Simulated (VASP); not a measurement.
# WS2 (P6_3/mmc) in VASP: notebook

The runs below take WS2 through single point, relaxation of cell and atoms, with PBE+D4, PBE+D3(BJ), PBE.

All numbers are computed with VASP 6.6.1; they aren't measurements. Logs are shortened: lines on timing, memory, paths and dates and some standing lists are left out, and cuts for length are marked.

### 1 The cell of the first run

Symmetry: P6_3/mmc, No. 194, hexagonal system. Conventional cell: a = 3.156 Å, b = 3.156 Å, c = 12.198 Å, α = 90.00°, β = 90.00°, γ = 120.00°. W (site symmetry -6m2) has 6 S at 2.41 Å and 6 W at 3.16 Å within 3.2 Å. S (site symmetry 3m) has 3 W at 2.41 Å and 7 S at 3.15 to 3.16 Å within 3.2 Å.

### 2 Single point, PBE+D4

The input, INCAR:

```
  PREC = Accurate
  ENCUT = 520
  EDIFF = 1E-7
  ISMEAR = -1
  SIGMA = 0.05
  LREAL = False
  LASPH = True
  NELM = 60
  ALGO = Normal
  ISIF = 2
  LWAVE = False
  LCHARG = False
  GGA = PE
  IVDW = 13
  NBANDS = 35
```

The input, KPOINTS:

```
Automatic mesh
0
Gamma
  10 10 3
```

The input, POSCAR:

```
WS2
1.0
    3.1556250756      0.0000000000      0.0000000000
   -1.5778125378      2.7328514803      0.0000000000
    0.0000000000      0.0000000000     12.1983686714
W S
2 4
Direct
    0.6666666667      0.3333333333      0.7500000000
    0.3333333333      0.6666666667      0.2500000000
    0.6666666667      0.3333333333      0.3791144894
    0.3333333333      0.6666666667      0.8791144894
    0.6666666667      0.3333333333      0.1208855106
    0.3333333333      0.6666666667      0.6208855106
```

Potentials or basis: VASP PAW PBE potentials, release 64 (W_sv, S).

On the command line:

```bash
cat potpaw_PBE.64/W_sv/POTCAR potpaw_PBE.64/S/POTCAR > POTCAR
mpirun -np 1 vasp_std > vasp.out
```

OUTCAR:

```text
PREC = Accurate
   ENCUT = 520
   EDIFF = 1E-7
   ISMEAR = -1
   LREAL = False
   LASPH = True
   NELM = 60
   ISIF = 2
   GGA = PE
   IVDW = 13

 ion  position               nearest neighbor table
   1  0.667  0.333  0.750-   4 2.41   6 2.41   4 2.41   6 2.41   4 2.41   6 2.41
   2  0.333  0.667  0.250-   3 2.41   5 2.41   3 2.41   5 2.41   3 2.41   5 2.41
   3  0.667  0.333  0.379-   2 2.41   2 2.41   2 2.41
   4  0.333  0.667  0.879-   1 2.41   1 2.41   1 2.41
   5  0.667  0.333  0.121-   2 2.41   2 2.41   2 2.41
   6  0.333  0.667  0.621-   1 2.41   1 2.41   1 2.41

  LATTYP: Found a hexagonal cell.
 ALAT       =     3.1556250756
 C/A-ratio  =     3.8655950498

  Lattice vectors:

 A1 = (   3.1556250756,   0.0000000000,   0.0000000000)
 A2 = (  -1.5778125378,   2.7328514803,   0.0000000000)
 A3 = (   0.0000000000,   0.0000000000,  12.1983686714)

Analysis of symmetry for initial positions (statically):
=====================================================================
 Subroutine PRICEL returns:
 Original cell was already a primitive cell.

 Routine SETGRP: Setting up the symmetry group for a
 hexagonal supercell.

 Subroutine GETGRP returns: Found 24 space group operations
 (whereof 12 operations were pure point group operations)
 out of a pool of 24 trial point group operations.

The static configuration has the point symmetry D_3d.
 The point group associated with its full space group is D_6h.

Analysis of symmetry for dynamics (positions and initial velocities):
=====================================================================
 Subroutine PRICEL returns:
 Original cell was already a primitive cell.

 Routine SETGRP: Setting up the symmetry group for a
 hexagonal supercell.

 Subroutine GETGRP returns: Found 24 space group operations
 (whereof 12 operations were pure point group operations)
 out of a pool of 24 trial point group operations.

The dynamic configuration has the point symmetry D_3d.
 The point group associated with its full space group is D_6h.

 Subroutine INISYM returns: Found 24 space group operations
 (whereof 12 operations are pure point group operations),
 and found     1 'primitive' translations

----------------------------------------------------------------------------------------

                                     Primitive cell

  volume of cell :     105.1970

  direct lattice vectors                    reciprocal lattice vectors
     3.155625076  0.000000000  0.000000000     0.316894427  0.182959083  0.000000000
    -1.577812538  2.732851480  0.000000000     0.000000000  0.365918165  0.000000000
     0.000000000  0.000000000 12.198368671     0.000000000  0.000000000  0.081978175

  length of vectors
     3.155625076  3.155625076 12.198368671     0.365918165  0.365918165  0.081978175

  position of ions in fractional coordinates (direct lattice)
     0.666666667  0.333333333  0.750000000
     0.333333333  0.666666667  0.250000000
     0.666666667  0.333333333  0.379114489
     0.333333333  0.666666667  0.879114489
     0.666666667  0.333333333  0.120885511
     0.333333333  0.666666667  0.620885511

  ion indices of the primitive-cell ions
   primitive index   ion index
                 1           1
                 2           2
                 3           3
                 4           4
                 5           5
                 6           6

----------------------------------------------------------------------------------------

 KPOINTS: Automatic mesh

Automatic generation of k-mesh.
 Grid dimensions read from file:
 generate k-points for:   10   10    3

 Generating k-lattice:

  Cartesian coordinates                     Fractional coordinates (reciprocal lattice)
     0.031689443  0.018295908  0.000000000     0.100000000  0.000000000  0.000000000
     0.000000000  0.036591817  0.000000000     0.000000000  0.100000000  0.000000000
     0.000000000  0.000000000  0.027326058     0.000000000  0.000000000  0.333333333

  Length of vectors
     0.036591817  0.036591817  0.027326058

  Shift w.r.t. Gamma in fractional coordinates (k-lattice)
     0.000000000  0.000000000  0.000000000

 Subroutine IBZKPT returns following result:
 ===========================================

 Found     28 irreducible k-points:

 Following reciprocal coordinates:
            Coordinates               Weight
  0.000000  0.000000  0.000000      1.000000
  0.100000 -0.000000  0.000000      6.000000
  0.200000 -0.000000  0.000000      6.000000
  0.300000  0.000000  0.000000      6.000000
  0.400000 -0.000000  0.000000      6.000000
  0.500000 -0.000000  0.000000      3.000000
[... 16 lines left out ...]
  0.300000  0.100000  0.333333     24.000000
  0.400000  0.100000  0.333333     24.000000
 [... further k-points ...]
   k-points           NKPTS =     28   k-points in BZ     NKDIM =     28   number of bands    NBANDS=     35
   number of dos      NEDOS =    301   number of ions     NIONS =      6
   total plane-waves  NPLWV =  55296
   dimension x,y,z NGX =    24 NGY =   24 NGZ =   96
   dimension x,y,z NGXF=    48 NGYF=   48 NGZF=  192
   ions per type =               2   4
   NGX,Y,Z   is equivalent  to a cutoff of  12.64, 12.64, 13.08 a.u.
   NGXF,Y,Z  is equivalent  to a cutoff of  25.29, 25.29, 26.17 a.u.
 SYSTEM =  unknown system
   PREC   = accura    normal or accurate (medium, high low for compatibility)
   ISTART =      0    job   : 0-new  1-cont  2-samecut
   ICHARG =      2    charge: 1-file 2-atom 10-const
   ISPIN  =      1    spin polarized calculation?
   LNONCOLLINEAR =      F non collinear calculations
   LSORBIT =      F    spin-orbit coupling
   LASPH  =      T    aspherical Exc in radial PAW
   ENCUT  =  520.0 eV  38.22 Ry    6.18 a.u.   5.87  5.87 22.68*2*pi/ulx,y,z
   NELM   =     60;   NELMIN=  2; NELMDL= -5     # of ELM steps
   EDIFF  = 0.1E-06   stopping-criterion for ELM
   LREAL  =      F    real-space projection
   EDIFFG = 0.1E-05   stopping-criterion for IOM
   NSW    =      0    number of steps for IOM
   IBRION =     -1    ionic relax: 0-MD 1-quasi-New 2-CG
   NFREE  =      0    steps in history (QN), initial steepest desc. (CG)
   ISIF   =      2    stress and relaxation
   ISYM   =      2    0-nonsym 1-usesym 2-fastsym
   POTIM  = 0.5000    time-step for ionic-motion
   TEBEG  =    0.0;   TEEND  =   0.0 temperature during run
   PSTRESS=    0.0 pullay stress
   NELECT =      52.0000    total number of electrons
   NUPDOWN=      -1.0000    fix difference up-down
   EMIN   =  10.00;   EMAX   =-10.00  energy-range for DOS
   EFERMI =   0.00;   METHOD = LEGACY
   ISMEAR =    -1;   SIGMA  =   0.05  broadening in eV -4-tet -1-fermi 0-gaus
   EFERMI_NEDOS =   21; number of points for ismear=-14 and -15
   IALGO  =     38    algorithm
   IMIX   =      4    mixing-type and parameters
     AMIX     =   0.40;   BMIX     =  1.00
     AMIX_MAG =   1.60;   BMIX_MAG =  1.00
  volume/ion in A,a.u.               =      17.53       118.32
  Fermi-wavevector in a.u.,A,eV,Ry     =   1.294419  2.446097 22.796842  1.675521
  Thomas-Fermi vector in A             =   2.426003
   LORBIT       =      0    0 simple, 1 ext, 2 COOP (PROOUT), +10 PAW based schemes
   GGA     = PE    functional components
   LHFCALC =     F    Hartree Fock is set to
   AEXX    =    0.0000 exact exchange contribution
   IVDW    =    13    specifies the selected vdW correction
   LEPSILON=     F    determine dielectric tensor
   LRPA    =     F    only Hartree local field effects (RPA)
 non-spin polarized calculation
  energy-cutoff  :      520.00
  volume of cell :      105.20
 maximum number of plane-waves:      2850
 NGX is ok and might be reduce to    24
   NGX = 11   NGY = 11   NGZ = 45

 number of electron      51.9999989 magnetization

 Free energy of the ion-electron system (eV)
  ---------------------------------------------------
  ext. energy  EPLUGINS =         0.00000000
  ---------------------------------------------------
  free energy    TOTEN  =       -47.20492653 eV

  energy without entropy =      -47.20492540  energy(sigma->0) =      -47.20492597

 E-fermi :   8.0885     XC(G=0): -11.0402

 val. band max:        7.6400278438   @ k =   0.0000   0.0000   0.0000
 cond. band min:       8.6436296383   @ k =   0.2000   0.2000   0.0000
 fundamental gap:      1.0036017945
 Fermi energy:         8.0885242855

 k-point     1 :       0.0000    0.0000    0.0000
  band No.  band energies     occupation
      1     -66.9948      2.00000
      2     -66.9948      2.00000
      3     -31.2506      2.00000
      4     -31.2506      2.00000
      5     -31.0741      2.00000
      6     -31.0741      2.00000
[... 27 lines left out ...]
     34      10.1614      0.00000
     35      12.4058      0.00000

 k-point     2 :       0.1000   -0.0000    0.0000
  band No.  band energies     occupation
      1     -66.9930      2.00000
      2     -66.9930      2.00000
      3     -31.2442      2.00000
      4     -31.2442      2.00000
      5     -31.1096      2.00000
      6     -31.1096      2.00000
[... 27 lines left out ...]
     34      10.2646      0.00000
     35      13.1552      0.00000

 k-point     3 :       0.2000   -0.0000    0.0000
  band No.  band energies     occupation
      1     -66.9883      2.00000
      2     -66.9882      2.00000
      3     -31.2275      2.00000
      4     -31.2274      2.00000
      5     -31.2014      2.00000
      6     -31.2014      2.00000
[... 27 lines left out ...]
     34      10.9478      0.00000
     35      14.3130      0.00000
[... 723 lines left out ...]
 k-point    23 :       0.3000    0.1000    0.3333
  band No.  band energies     occupation
      1     -66.9792      2.00000
      2     -66.9792      2.00000
      3     -31.3597      2.00000
      4     -31.3597      2.00000
      5     -31.1950      2.00000
      6     -31.1950      2.00000
[... 27 lines left out ...]
     34      11.8839      0.00000
     35      13.5655      0.00000

 k-point    24 :       0.4000    0.1000    0.3333
  band No.  band energies     occupation
      1     -66.9759      2.00000
      2     -66.9759      2.00000
      3     -31.4168      2.00000
      4     -31.4168      2.00000
      5     -31.1833      2.00000
      6     -31.1833      2.00000
[... 27 lines left out ...]
     34      11.7062      0.00000
     35      12.6187      0.00000

 [... further k-points ...]

------------------------ aborting loop because EDIFF is reached ----------------------------------------

  DFT-D4 for vdW energy calculation

  Edisp (eV):   -2.69209

  FORCE on cell =-STRESS in cart. coord.  units (eV):
  Direction    XX          YY          ZZ          XY          YZ          ZX
  --------------------------------------------------------------------------------------
  -------------------------------------------------------------------------------------
  Total      -0.01647    -0.01647    -0.03837    -0.00000     0.00000     0.00000
  in kB      -0.25078    -0.25078    -0.58439    -0.00000     0.00000     0.00000
  external pressure =       -0.36 kB  Pullay stress =        0.00 kB

 VOLUME and BASIS-vectors are now :
 -----------------------------------------------------------------------------
  energy-cutoff  :      520.00
  volume of cell :      105.20
      direct lattice vectors                 reciprocal lattice vectors
     3.155625076  0.000000000  0.000000000     0.316894427  0.182959083  0.000000000
    -1.577812538  2.732851480  0.000000000     0.000000000  0.365918165  0.000000000
     0.000000000  0.000000000 12.198368671     0.000000000  0.000000000  0.081978175

 POSITION                                       TOTAL-FORCE (eV/Angst)
 -----------------------------------------------------------------------------------
      1.57781      0.91095      9.14878         0.000000      0.000000     -0.000000
     -0.00000      1.82190      3.04959        -0.000000      0.000000     -0.000000
      1.57781      0.91095      4.62458        -0.000000      0.000000     -0.005557
     -0.00000      1.82190     10.72376         0.000000     -0.000000     -0.005557
      1.57781      0.91095      1.47461        -0.000000      0.000000      0.005557
     -0.00000      1.82190      7.57379         0.000000     -0.000000      0.005557
 -----------------------------------------------------------------------------------
    total drift:                               -0.000000      0.000000     -0.000000

  FREE ENERGIE OF THE ION-ELECTRON SYSTEM (eV)
  ---------------------------------------------------
  free  energy   TOTEN  =       -49.8970191609 eV

  energy  without entropy=      -49.8970180357  energy(sigma->0) =      -49.89701860
```

Run time: 88 s. Hardware: 1 thread of Intel Xeon Platinum 8259CL at 2.50GHz (Skylake/Cascade Lake), shared host; peak memory 0.27 GiB.

Results:

```
Free energy                : -49.8970 eV
Pressure                   : 0.0 GPa
Largest force              : 0.006 eV/Å
Band gap on the k mesh     : 1.00 eV (least direct gap 2.15 eV)
Dispersion energy per atom : -0.449 eV
```

Forces on the atoms (eV/Å):
```
W    0.000  0.000  0.000
W    0.000  0.000  0.000
S    0.000  0.000 -0.006
S    0.000  0.000 -0.006
S    0.000  0.000  0.006
S    0.000  0.000  0.006
```

Caveat: spin-orbit coupling is left out, which moves the levels of the heavy elements; an odd mesh through Γ misses points on the zone boundary, where band edges can lie.

(Continued in part 2 of 3.)
